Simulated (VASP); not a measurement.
# Si (a cell with a defect) in VASP: single point with PBEsol

Aim: the single point of Si (a cell with a defect) with PBEsol.

All numbers are computed with VASP 6.6.1; they aren't measurements. Logs are shortened: lines on timing, memory, paths and dates and some standing lists are left out, and cuts for length are marked.

**1. The cell of the first run**

The cell holds a defect, 17 atoms: a = 7.679 Å, b = 7.679 Å, c = 7.679 Å, α = 60.00°, β = 60.00°, γ = 60.00°.

**2. Single point, PBEsol**

File INCAR:

```
PREC = Accurate
ENCUT = 400
EDIFF = 1E-6
ISMEAR = -1
SIGMA = 0.05
LREAL = F
LASPH = T
NELM = 120
ALGO = Normal
ISIF = 2
LWAVE = F
LCHARG = F
GGA = PS
NBANDS = 48
GGA_COMPAT = F
```

File KPOINTS:

```
Automatic mesh
0
Gamma
  2 2 2
```

File POSCAR:

```
Si
1.0
    0.0000000000      5.4300000000      5.4300000000
    5.4300000000      0.0000000000      5.4300000000
    5.4300000000      5.4300000000      0.0000000000
Si
17
Direct
    0.1178637201     -0.0602209945      0.0056721915
    0.2675138122      0.0384530387      0.1186740331
    0.0749907919      0.0145488029      0.4618047882
    0.1480662983      0.1463535912      0.6506445672
   -0.0660405157      0.4110313076      0.0172928177
   -0.0341252302      0.6148434622      0.1702762431
   -0.0080662983      0.4839410681      0.5606998158
    0.0836648250      0.6437384899      0.6725414365
    0.6334990792      0.0164825046     -0.0203130755
    0.7227163904      0.1572836096      0.1336187845
    0.5446500921     -0.0072099448      0.5205801105
    0.6931031308      0.1278913444      0.6086648250
    0.4304419890      0.6086187845      0.0346408840
    0.5684438306      0.6420534070      0.2158103131
    0.4760497238      0.5034162063      0.5577808471
    0.6002946593      0.6099079190      0.6863351750
    0.3071270718      0.3153406998      0.2232965009
```

Potentials or basis: VASP PAW PBE potentials, release 64 (Si).

Started as:

```bash
> cat potpaw_PBE.64/Si/POTCAR > POTCAR
> mpirun -np 1 vasp_std > vasp.out
```

OUTCAR:

```text
PREC = Accurate
   ENCUT = 400
   EDIFF = 1E-6
   ISMEAR = -1
   LREAL = F
   LASPH = T
   NELM = 120
   ISIF = 2
   GGA = PS

 ion  position               nearest neighbor table
   1  0.118  0.940  0.006-   2 2.27   4 2.33  13 2.48  10 2.56   6 2.73
   2  0.268  0.038  0.119-   3 2.25   1 2.27   9 2.40  14 2.75   5 2.79  17 2.80
   3  0.075  0.015  0.462-   2 2.25  12 2.40   8 2.46   4 2.51  17 2.91
   4  0.148  0.146  0.651-   7 2.14   1 2.33  11 2.49   3 2.51  17 2.70
   5  0.934  0.411  0.017-   8 2.41   6 2.53  14 2.61  10 2.68   2 2.79   7 3.09
   6  0.966  0.615  0.170-   5 2.53  17 2.53   7 2.72   1 2.73  14 2.80   9 3.09
   7  0.992  0.484  0.561-   4 2.14   8 2.29  16 2.46   6 2.72  17 2.86   5 3.09
   8  0.084  0.644  0.673-   7 2.29   5 2.41   3 2.46  15 2.46
   9  0.633  0.016  0.980-  12 2.39   2 2.40  10 2.42  14 2.67  17 2.98   6 3.09
  10  0.723  0.157  0.134-   9 2.42  11 2.49   1 2.56  17 2.63   5 2.68  13 2.99
  11  0.545  0.993  0.521-  12 2.34  16 2.45  10 2.49   4 2.49  17 2.94
  12  0.693  0.128  0.609-  11 2.34   9 2.39   3 2.40  15 2.44
  13  0.430  0.609  0.035-  14 2.29  16 2.31  17 2.36   1 2.48  10 2.99
  14  0.568  0.642  0.216-  15 2.15  13 2.29   5 2.61   9 2.67   2 2.75   6 2.80
  15  0.476  0.503  0.558-  14 2.15  16 2.25  12 2.44   8 2.46
  16  0.600  0.610  0.686-  15 2.25  13 2.31  11 2.45   7 2.46
  17  0.307  0.315  0.223-  13 2.36   6 2.53  10 2.63   4 2.70   2 2.80   7 2.86   3 2.91  11 2.94
                             9 2.98

  LATTYP: Found a face centered cubic cell.
 ALAT       =    10.8600000000

  Lattice vectors:

 A1 = (   0.0000000000,   5.4300000000,   5.4300000000)
 A2 = (   5.4300000000,   0.0000000000,   5.4300000000)
 A3 = (   5.4300000000,   5.4300000000,   0.0000000000)

Analysis of symmetry for initial positions (statically):
=====================================================================
 Subroutine PRICEL returns:
 Original cell was already a primitive cell.

 Routine SETGRP: Setting up the symmetry group for a
 face centered cubic supercell.

 Subroutine GETGRP returns: Found  1 space group operations
 (whereof  1 operations were pure point group operations)
 out of a pool of 48 trial point group operations.

The static configuration has the point symmetry C_1 .

Analysis of symmetry for dynamics (positions and initial velocities):
=====================================================================
 Subroutine PRICEL returns:
 Original cell was already a primitive cell.

 Routine SETGRP: Setting up the symmetry group for a
 face centered cubic supercell.

 Subroutine GETGRP returns: Found  1 space group operations
 (whereof  1 operations were pure point group operations)
 out of a pool of 48 trial point group operations.

The dynamic configuration has the point symmetry C_1 .

 Subroutine INISYM returns: Found  1 space group operations
 (whereof  1 operations are pure point group operations),
 and found     1 'primitive' translations

----------------------------------------------------------------------------------------

                                     Primitive cell

  volume of cell :     320.2060

  direct lattice vectors                    reciprocal lattice vectors
     0.000000000  5.430000000  5.430000000    -0.092081031  0.092081031  0.092081031
     5.430000000  0.000000000  5.430000000     0.092081031 -0.092081031  0.092081031
     5.430000000  5.430000000  0.000000000     0.092081031  0.092081031 -0.092081031

  length of vectors
     7.679179644  7.679179644  7.679179644     0.159489025  0.159489025  0.159489025

  position of ions in fractional coordinates (direct lattice)
     0.117863720  0.939779006  0.005672191
     0.267513812  0.038453039  0.118674033
     0.074990792  0.014548803  0.461804788
     0.148066298  0.146353591  0.650644567
     0.933959484  0.411031308  0.017292818
     0.965874770  0.614843462  0.170276243
[... 9 lines left out ...]
     0.600294659  0.609907919  0.686335175
     0.307127072  0.315340700  0.223296501

  ion indices of the primitive-cell ions
   primitive index   ion index
                 1           1
                 2           2
                 3           3
                 4           4
                 5           5
                 6           6
[... 9 lines left out ...]
                16          16
                17          17

----------------------------------------------------------------------------------------

 KPOINTS: Automatic mesh

Automatic generation of k-mesh.
 Grid dimensions read from file:
 generate k-points for:    2    2    2

 Generating k-lattice:

  Cartesian coordinates                     Fractional coordinates (reciprocal lattice)
    -0.046040516  0.046040516  0.046040516     0.500000000  0.000000000  0.000000000
     0.046040516 -0.046040516  0.046040516     0.000000000  0.500000000  0.000000000
     0.046040516  0.046040516 -0.046040516     0.000000000  0.000000000  0.500000000

  Length of vectors
     0.079744512  0.079744512  0.079744512

  Shift w.r.t. Gamma in fractional coordinates (k-lattice)
     0.000000000  0.000000000  0.000000000

 Subroutine IBZKPT returns following result:
 ===========================================

 Found      8 irreducible k-points:

 Following reciprocal coordinates:
            Coordinates               Weight
  0.000000  0.000000  0.000000      1.000000
  0.500000  0.000000  0.000000      1.000000
  0.000000  0.500000  0.000000      1.000000
  0.000000  0.000000  0.500000      1.000000
  0.500000  0.500000  0.500000      1.000000
  0.500000  0.500000  0.000000      1.000000
  0.000000  0.500000  0.500000      1.000000
  0.500000  0.000000  0.500000      1.000000
   k-points           NKPTS =      8   k-points in BZ     NKDIM =      8   number of bands    NBANDS=     48
   number of dos      NEDOS =    301   number of ions     NIONS =     17
   total plane-waves  NPLWV = 125000
   dimension x,y,z NGX =    50 NGY =   50 NGZ =   50
   dimension x,y,z NGXF=   100 NGYF=  100 NGZF=  100
   ions per type =              17
   NGX,Y,Z   is equivalent  to a cutoff of  10.82, 10.82, 10.82 a.u.
   NGXF,Y,Z  is equivalent  to a cutoff of  21.65, 21.65, 21.65 a.u.
 SYSTEM =  unknown system
   PREC   = accura    normal or accurate (medium, high low for compatibility)
   ISTART =      0    job   : 0-new  1-cont  2-samecut
   ICHARG =      2    charge: 1-file 2-atom 10-const
   ISPIN  =      1    spin polarized calculation?
   LNONCOLLINEAR =      F non collinear calculations
   LSORBIT =      F    spin-orbit coupling
   LASPH  =      T    aspherical Exc in radial PAW
   ENCUT  =  400.0 eV  29.40 Ry    5.42 a.u.  12.52 12.52 12.52*2*pi/ulx,y,z
   NELM   =    120;   NELMIN=  2; NELMDL= -5     # of ELM steps
   EDIFF  = 0.1E-05   stopping-criterion for ELM
   LREAL  =      F    real-space projection
   EDIFFG = 0.1E-04   stopping-criterion for IOM
   NSW    =      0    number of steps for IOM
   IBRION =     -1    ionic relax: 0-MD 1-quasi-New 2-CG
   NFREE  =      0    steps in history (QN), initial steepest desc. (CG)
   ISIF   =      2    stress and relaxation
   ISYM   =      2    0-nonsym 1-usesym 2-fastsym
   POTIM  = 0.5000    time-step for ionic-motion
   TEBEG  =    0.0;   TEEND  =   0.0 temperature during run
   PSTRESS=    0.0 pullay stress
   NELECT =      68.0000    total number of electrons
   NUPDOWN=      -1.0000    fix difference up-down
   EMIN   =  10.00;   EMAX   =-10.00  energy-range for DOS
   EFERMI =   0.00;   METHOD = LEGACY
   ISMEAR =    -1;   SIGMA  =   0.05  broadening in eV -4-tet -1-fermi 0-gaus
   EFERMI_NEDOS =   21; number of points for ismear=-14 and -15
   IALGO  =     38    algorithm
   IMIX   =      4    mixing-type and parameters
     AMIX     =   0.40;   BMIX     =  1.00
     AMIX_MAG =   1.60;   BMIX_MAG =  1.00
  volume/ion in A,a.u.               =      18.84       127.11
  Fermi-wavevector in a.u.,A,eV,Ry     =   0.976715  1.845724 12.979587  0.953973
  Thomas-Fermi vector in A             =   2.107356
   LORBIT       =      0    0 simple, 1 ext, 2 COOP (PROOUT), +10 PAW based schemes
   GGA     = PS    functional components
   LHFCALC =     F    Hartree Fock is set to
   AEXX    =    0.0000 exact exchange contribution
   IVDW    =     0    specifies the selected vdW correction
   LEPSILON=     F    determine dielectric tensor
   LRPA    =     F    only Hartree local field effects (RPA)
 non-spin polarized calculation
  energy-cutoff  :      400.00
  volume of cell :      320.21
 maximum number of plane-waves:      5817
   NGX = 25   NGY = 25   NGZ = 25

 number of electron      67.9999999 magnetization

 Free energy of the ion-electron system (eV)
  ---------------------------------------------------
  ext. energy  EPLUGINS =         0.00000000
  ---------------------------------------------------
  free energy    TOTEN  =       -90.77188124 eV

  energy without entropy =      -90.72384696  energy(sigma->0) =      -90.74786410

 E-fermi :   6.5580     XC(G=0):  -9.9239

 val. band max:        6.5230424594   @ k =   0.0000   0.0000   0.0000
 cond. band min:       6.5641875644   @ k =   0.0000   0.0000   0.5000
 fundamental gap:      0.0411451050
 Fermi energy:         6.5579558731

 k-point     1 :       0.0000    0.0000    0.0000
  band No.  band energies     occupation
      1      -5.9845      2.00000
      2      -3.6420      2.00000
      3      -3.4981      2.00000
      4      -3.2214      2.00000
      5      -3.0420      2.00000
      6      -2.4962      2.00000
[... 38 lines left out ...]
     45       8.6461      0.00000
     46       8.6916      0.00000

 k-point     2 :       0.5000    0.0000    0.0000
  band No.  band energies     occupation
      1      -5.3335      2.00000
      2      -4.9678      2.00000
      3      -3.5194      2.00000
      4      -3.2507      2.00000
      5      -3.1100      2.00000
      6      -2.8719      2.00000
[... 286 lines left out ...]
 k-point     8 :       0.5000    0.0000    0.5000
  band No.  band energies     occupation
      1      -5.1137      2.00000
      2      -4.6305      2.00000
      3      -4.2341      2.00000
      4      -3.7466      2.00000
      5      -3.5911      2.00000
      6      -3.4549      2.00000
[... 38 lines left out ...]
     45      10.0473      0.00000
     46      10.1995      0.00000
 [bands above 46 left out]

------------------------ aborting loop because EDIFF is reached ----------------------------------------

  FORCE on cell =-STRESS in cart. coord.  units (eV):
  Direction    XX          YY          ZZ          XY          YZ          ZX
  --------------------------------------------------------------------------------------
  -------------------------------------------------------------------------------------
  Total       -0.1325403     -1.1069147     -6.2079887      5.3254514     -4.5296679      2.2767797
  in kB       -0.6631764     -5.5385392    -31.0621860     26.6463377    -22.6645690     11.3920561
  external PRESSURE =     -12.4213006 kB  Pullay stress =       0.0000000 kB

 VOLUME and BASIS-vectors are now :
 -----------------------------------------------------------------------------
  energy-cutoff  :      400.00
  volume of cell :      320.21
      direct lattice vectors                 reciprocal lattice vectors
     0.000000000  5.430000000  5.430000000    -0.092081031  0.092081031  0.092081031
     5.430000000  0.000000000  5.430000000     0.092081031 -0.092081031  0.092081031
     5.430000000  5.430000000  0.000000000     0.092081031  0.092081031 -0.092081031

 POSITION                                       TOTAL-FORCE (eV/Angst)
 -----------------------------------------------------------------------------------
      5.13380      0.67080      5.74300        -0.521107     -0.295735     -1.675800
      0.85320      2.09700      1.66140         0.456494     -0.363381      1.165739
      2.58660      2.91480      0.48620         1.617994      0.940093     -1.062994
      4.32770      4.33700      1.59870        -2.935104      1.361795     -1.113521
      2.32580      5.16530      7.30330         0.282191      0.519043     -0.308696
      4.26320      6.16930      8.58330         0.449370      0.312772      0.727634
[... 9 lines left out ...]
      7.03860      6.98640      6.57140         0.310679      0.673380      1.768830
      2.92480      2.88020      3.38000        -0.188575     -0.089811     -0.157337
 -----------------------------------------------------------------------------------
    total drift:                               -0.000048      0.000011     -0.000091

  FREE ENERGIE OF THE ION-ELECTRON SYSTEM (eV)
  ---------------------------------------------------
  free  energy   TOTEN  =       -90.7718812416 eV

  energy  without entropy=      -90.7238469616  energy(sigma->0) =      -90.74786410
```

Wall time 2.2 min (1 thread of Intel Xeon 8481C, shared host); peak memory 0.34 GiB.

What came out:

```yaml
Free_energy: -90.7719 eV
Pressure: -1.2 GPa
Largest_force: 3.567 eV/Å
Band_gap_on_the_k_mesh: zero (bands 34 and 35 overlap by 0.27 eV)
```

Forces on the atoms (eV/Å):
```
Si  -0.521 -0.296 -1.676
Si   0.456 -0.363  1.166
Si   1.618  0.940 -1.063
Si  -2.935  1.362 -1.114
Si   0.282  0.519 -0.309
Si   0.449  0.313  0.728
Si   1.114 -2.857  0.695
Si   0.000  0.470  0.781
Si  -0.069  0.428 -0.739
Si   0.185  0.150 -0.269
Si  -0.291 -0.509  0.007
Si   0.457 -0.088  0.185
Si  -0.019 -0.416 -0.620
Si  -1.412 -1.210  3.044
Si   0.564  0.972 -2.427
Si   0.311  0.673  1.769
Si  -0.189 -0.090 -0.157
```

Levels at points of the mesh, in eV from the Fermi level:
```
           k point  band 31  band 32  band 33  band 34  band 35  band 36  band 37  band 38
(0.00, 0.00, 0.00)    -0.83    -0.72    -0.54    -0.37    -0.03     0.09     0.26     0.62
(0.50, 0.00, 0.00)    -0.99    -0.78    -0.37    -0.33     0.02     0.61     0.85     1.17
(0.00, 0.50, 0.00)    -0.93    -0.77    -0.50    -0.25     0.23     0.37     0.69     0.92
(0.00, 0.00, 0.50)    -1.09    -0.88    -0.77     0.01     0.30     0.71     0.75     0.92
(0.50, 0.50, 0.50)    -1.26    -0.76    -0.44    -0.21    -0.12     0.59     0.88     1.11
(0.50, 0.50, 0.00)    -1.12    -1.00    -0.81    -0.48     0.47     0.80     0.93     1.26
(0.00, 0.50, 0.50)    -1.19    -1.00    -0.40     0.03     0.46     0.94     1.17     1.42
(0.50, 0.00, 0.50)    -1.38    -0.71    -0.24     0.15     0.64     0.74     0.90     1.22
```

Caveat: the k points lie up to 0.50 Å⁻¹ apart; the PAW data sets were made with another functional, which shifts forces and pressure a little.

The gap in the log of VASP goes by the Fermi energy; the results here count the filled bands.